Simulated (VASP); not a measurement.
# Nd3Si2I (I4/mmm) in VASP: further runs, part 3 of 3

VASP 6.6.1. Earlier steps stand in the parts before.

## Step 4: Relaxation of cell and atoms, PBE

This run uses another cell than the first one, of 21.75 Å³/atom.

File INCAR:

```
PREC = Accurate
ENCUT = 500
EDIFF = 1E-7
ISMEAR = 0
SIGMA = 0.15
LREAL = False
LASPH = True
NELM = 200
ALGO = Normal
ISIF = 3
LWAVE = False
LCHARG = False
GGA = PE
IBRION = 2
NSW = 36
EDIFFG = -0.08
GGA_COMPAT = False
NELMIN = 4
LMAXMIX = 6
```

File KPOINTS:

```
Automatic mesh
0
Gamma
  4 4 4
```

File POSCAR:

```
Nd3Si2I
1.0
   -2.3433146100      2.3433146100      5.9406247400
    2.3433146100     -2.3433146100      5.9406247400
    2.3433146100      2.3433146100     -5.9406247400
Nd Si I
3 2 1
Direct
    0.7500000000      0.2500000000      0.5000000000
    0.5000000000      0.5000000000      0.0000000000
    0.2500000000      0.7500000000      0.5000000000
    0.6907110200      0.6907110200      0.0000000000
    0.3092889800      0.3092889800      0.0000000000
    0.0000000000      0.0000000000      0.0000000000
```

Potentials or basis: VASP PAW PBE potentials, release 64 (Nd_3, Si, I), 4f in core.

The run is started by

```console
cat potpaw_PBE.64/Nd_3/POTCAR potpaw_PBE.64/Si/POTCAR potpaw_PBE.64/I/POTCAR > POTCAR
mpirun -np 1 vasp_std > vasp.out
```

OUTCAR:

```text
PREC = Accurate
   ENCUT = 500
   EDIFF = 1E-7
   ISMEAR = 0
   LREAL = False
   LASPH = True
   NELM = 200
   ISIF = 3
   GGA = PE
   IBRION = 2
   NSW = 36
   EDIFFG = -0.08
   NELMIN = 4

 ion  position               nearest neighbor table
   1  0.750  0.250  0.500-   5 2.45   4 2.45   5 2.45   4 2.45   3 3.31   3 3.31   3 3.31   3 3.31
                             2 3.78   2 3.78   2 3.78   2 3.78
   2  0.500  0.500  0.000-   4 2.27   5 2.27   6 3.31   6 3.31   6 3.31   6 3.31   3 3.78   1 3.78
                             3 3.78   1 3.78   3 3.78   3 3.78   1 3.78   1 3.78
   3  0.250  0.750  0.500-   5 2.45   4 2.45   5 2.45   4 2.45   1 3.31   1 3.31   1 3.31   1 3.31
                             2 3.78   2 3.78   2 3.78   2 3.78
   4  0.691  0.691  0.000-   2 2.27   1 2.45   3 2.45   1 2.45   3 2.45
   5  0.309  0.309  0.000-   2 2.27   1 2.45   3 2.45   3 2.45   1 2.45
   6  0.000  0.000  0.000-   2 3.31   2 3.31   2 3.31   2 3.31

  LATTYP: Found a body centered tetragonal cell.
[... 708 lines left out ...]

[... ionic steps 4 to 8 ...]

--------------------------------------- Ionic step        9  -------------------------------------------

 number of electron      48.0000003 magnetization

------------------------ aborting loop because EDIFF is reached ----------------------------------------
[... 75 lines left out ...]
--------------------------------------- Ionic step       11  -------------------------------------------

 number of electron      48.0000000 magnetization

 Free energy of the ion-electron system (eV)
  ---------------------------------------------------
  ext. energy  EPLUGINS =         0.00000000
  ---------------------------------------------------
  free energy    TOTEN  =       -28.19941582 eV

  energy without entropy =      -28.18326293  energy(sigma->0) =      -28.19133937

 E-fermi :   2.7393     XC(G=0):  -8.3078

 val. band max:        2.7268907730   @ k =   0.5000   0.5000   0.5000
 cond. band min:       2.7743902227   @ k =   0.2500   0.2500   0.2500
 fundamental gap:      0.0474994497
 Fermi energy:         2.7393060035

 k-point     1 :       0.0000    0.0000    0.0000
  band No.  band energies     occupation
      1     -36.4217      2.00000
      2     -35.1231      2.00000
      3     -35.0639      2.00000
      4     -17.6096      2.00000
      5     -17.6096      2.00000
      6     -17.2614      2.00000
[... 425 lines left out ...]
  FREE ENERGIE OF THE ION-ELECTRON SYSTEM (eV)
  ---------------------------------------------------
  free  energy   TOTEN  =       -28.1994158181 eV

  energy  without entropy=      -28.1832629298  energy(sigma->0) =      -28.19133937

 reached required accuracy - stopping structural energy minimisation
```

OSZICAR:

```text
N       E                     dE             d eps       ncg     rms          rms(c)
DAV:   1     0.383567490452E+03    0.38357E+03   -0.22031E+04   728   0.154E+03
DAV:   2     0.203852951593E+01   -0.38153E+03   -0.37244E+03   828   0.371E+02
DAV:   3    -0.249939826412E+02   -0.27033E+02   -0.26390E+02  1272   0.776E+01
[... 166 lines left out ...]
DAV:   8    -0.281994138992E+02   -0.65840E-05   -0.22059E-05  1048   0.183E-02    0.588E-03
DAV:   9    -0.281994160387E+02   -0.21394E-05   -0.35564E-06   736   0.801E-03    0.254E-03
DAV:  10    -0.281994159056E+02    0.13304E-06   -0.45194E-07   712   0.268E-03    0.982E-04
DAV:  11    -0.281994157781E+02    0.12749E-06   -0.13096E-07   552   0.196E-03    0.350E-04
DAV:  12    -0.281994158181E+02   -0.39976E-07   -0.11427E-08   448   0.606E-04
  11 F= -.28199416E+02 E0= -.28191339E+02  d E =-.770023E-01
```

CONTCAR:

```text
Nd3Si2I
   1.00000000000000
    -2.6714656289453047    2.6714656289453047    7.9931135391519845
     2.6714656289453047   -2.6714656289453047    7.9931135391519845
     2.6714656289453047    2.6714656289453047   -7.9931135391519845
  Nd              Si              I
     3     2     1
Direct
     0.7500000000000000    0.2500000000000000    0.5000000000000000
     0.5000000000000000    0.5000000000000000    0.0000000000000000
     0.2500000000000000    0.7500000000000000    0.5000000000000000
     0.6747424992301272    0.6747424992301272    0.0000000000000000
     0.3252575007698728    0.3252575007698728    0.0000000000000000
     0.0000000000000000    0.0000000000000000    0.0000000000000000

  0.00000000E+00  0.00000000E+00  0.00000000E+00
  0.00000000E+00  0.00000000E+00  0.00000000E+00
  0.00000000E+00  0.00000000E+00  0.00000000E+00
  0.00000000E+00  0.00000000E+00  0.00000000E+00
  0.00000000E+00  0.00000000E+00  0.00000000E+00
  0.00000000E+00  0.00000000E+00  0.00000000E+00
```

It took 16 min on 1 thread of Intel Xeon Platinum 8259CL at 2.50GHz (Skylake/Cascade Lake), shared host; peak memory 0.4 GiB.

Results:

| Property | Result |
| --- | --- |
| Free energy | -28.1994 eV |
| Relaxed volume | 38.03 Å³/atom |
| Relaxed cell | a = 8.841 Å, b = 8.841 Å, c = 8.841 Å, α = 144.82°, β = 144.82°, γ = 50.60° |
| Space group after relaxing (to 0.1 Å) | I4/mmm (No. 139) |
| Energy gained by relaxing | 1634.0 meV/atom |
| Ionic steps | 11 |
| Pressure after relaxing | 0.2 GPa |
| Largest force after relaxing | 0.068 eV/Å |
| Band gap on the k mesh | zero (bands 24 and 25 overlap by 0.50 eV) |

Forces in eV/Å, atoms in the order of the input:
```
Nd   0.000  0.000  0.000
Nd   0.000  0.000  0.000
Nd   0.000  0.000  0.000
Si   0.000  0.000 -0.068
Si   0.000  0.000  0.068
I    0.000  0.000  0.000
```

Stress tensor (GPa, compression positive):
```
0.33 0.00 0.00
0.00 0.33 0.00
0.00 0.00 0.01
```

Step by step:
```csv
step,energy change (eV),largest force (eV/Å),pressure (GPa),volume (Å³)
1,0.0000,1.8369,46.84,130.48
2,-8.1848,0.5849,-5.79,291.12
3,-9.6423,0.3548,0.40,223.72
4,-9.6442,0.3734,-0.06,226.48
5,-9.6576,0.3249,-0.08,226.88
6,-9.6919,0.1653,-0.14,228.08
7,-9.7268,0.2282,-0.30,230.41
8,-9.7349,0.2103,-0.27,230.35
9,-9.7564,0.1588,-0.18,230.15
10,-9.7867,0.0648,-0.03,229.63
11,-9.8038,0.0683,0.22,228.18
```

Final structure:
```cif
data_structure
_symmetry_space_group_name_H-M 'P 1'
_symmetry_Int_Tables_number 1
_cell_length_a 8.8410
_cell_length_b 8.8410
_cell_length_c 8.8410
_cell_angle_alpha 144.824
_cell_angle_beta 144.824
_cell_angle_gamma 50.596
_cell_volume 228.18
loop_
_atom_site_label
_atom_site_type_symbol
_atom_site_fract_x
_atom_site_fract_y
_atom_site_fract_z
_atom_site_occupancy
Nd1 Nd 0.75000 0.25000 0.50000 1
Nd2 Nd 0.50000 0.50000 0.00000 1
Nd3 Nd 0.25000 0.75000 0.50000 1
Si1 Si 0.67474 0.67474 0.00000 1
Si2 Si 0.32526 0.32526 0.00000 1
I1 I 0.00000 0.00000 0.00000 1
```

Caveat: the k points lie up to 0.31 Å⁻¹ apart in the final cell, too coarse for converged energies and pressures of a metal; the volume moved by over 15 % at a fixed basis, so the end points are rough; spin-orbit coupling is left out, which moves the levels of the heavy elements; the 4f electrons are frozen in the core, so they carry no moment and show no levels; the run has no spin polarisation; the relaxation stopped at a loose force limit of 0.08 eV/Å, so its end isn't a converged minimum. Spin polarisation is off, so any magnetic state and its effect on volume and gap are missing.

## Step 5: The runs side by side

| task | cell | k mesh | gap on the mesh (eV) | pressure (GPa) | relaxed volume (Å³/atom) | largest force (eV/Å) |
| --- | --- | --- | --- | --- | --- | --- |
| relaxation of cell and atoms | relaxed from a = 6.323 Å, angles 117.2, 117.2, 94.9°, 6 atoms, atomic positions A | 3 × 3 × 3 | none | 0.0 | 35.49 | - |
| single point | a = 8.804 Å, angles 144.3, 144.3, 51.4°, 6 atoms, atomic positions B | 4 × 4 × 4 | none | -0.2 | - | 0.07 |
| relaxation of cell and atoms | relaxed from a = 6.802 Å, angles 139.7, 139.7, 58.3°, 6 atoms, atomic positions C | 4 × 4 × 4 | none | 0.2 | 38.03 | 0.07 |

Alike in all rows: level PBE; potentials or basis VASP PAW PBE potentials, release 64 (Nd_3, Si, I), 4f in core; no spin polarisation; cutoff (eV) 500; smearing gaussian 0.15 eV.

Caveats: some runs use coarse meshes; spin-orbit coupling is left out, which moves the levels of the heavy elements; the 4f electrons are frozen in the core, so they carry no moment and show no levels; the run has no spin polarisation; the volume moved by over 15 % at a fixed basis, so the end points are rough (at least some runs); the relaxation stopped at a loose force limit of 0.08 eV/Å, so its end isn't a converged minimum (at least some runs).

Total energies depend on the potentials used, so only differences within one code and one set of settings carry meaning.

The gap in the log of VASP goes by the Fermi energy; the results here count the filled bands.